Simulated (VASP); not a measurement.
Here is a VASP 6.6.1 calculation.

The input INCAR:

```
PREC     = Accurate       # precision mode
ENCUT    = 520            # plane-wave cutoff, eV
EDIFF    = 1E-6           # SCF threshold, eV
ISMEAR   = 0              # smearing method
SIGMA    = 0.1            # smearing width, eV
LREAL    = False          # projectors in reciprocal space
LASPH    = True           # aspherical terms in the spheres
NELM     = 60             # most SCF steps
ALGO     = Normal         # electronic algorithm
ISIF     = 2              # what is computed and relaxed
LWAVE    = False          # write WAVECAR
LCHARG   = False          # write CHGCAR
GGA      = PE             # functional
NBANDS   = 19             # bands
```

KPOINTS

```
Automatic mesh
0
Gamma
  4 4 4
```

The input POSCAR:

```
SnAs2
1.0
    0.0000000000      3.3798144699      3.3798144699
    3.3798144699      0.0000000000      3.3798144699
    3.3798144699      3.3798144699      0.0000000000
Sn As
1 2
Direct
    0.0000000000      0.0000000000      0.0000000000
    0.5000000000      0.5000000000      0.5000000000
    0.2500000000      0.2500000000      0.2500000000
```

Potentials or basis: VASP PAW PBE potentials, release 64 (Sn_d, As).

Run with:

```sh
$ cat potpaw_PBE.64/Sn_d/POTCAR potpaw_PBE.64/As/POTCAR > POTCAR
$ mpirun -np 1 vasp_std > vasp.out
```

Problem. What does it give for the pressure?

Solution. -0.1 GPa.

Problem. Predict the band gap on the k mesh.

Solution. Zero (bands 12 and 13 overlap by 3.31 eV).

Caveat: the k points lie up to 0.40 Å⁻¹ apart, too coarse for converged energies and pressures of a metal; spin-orbit coupling is left out, which moves the levels of the heavy elements.

Run time: the PBE single point behind this (3 atoms in its input) took 8.9 s of wall time on one MPI rank of Intel Xeon 6975P-C (Granite Rapids). The host was shared, so the time is rough.
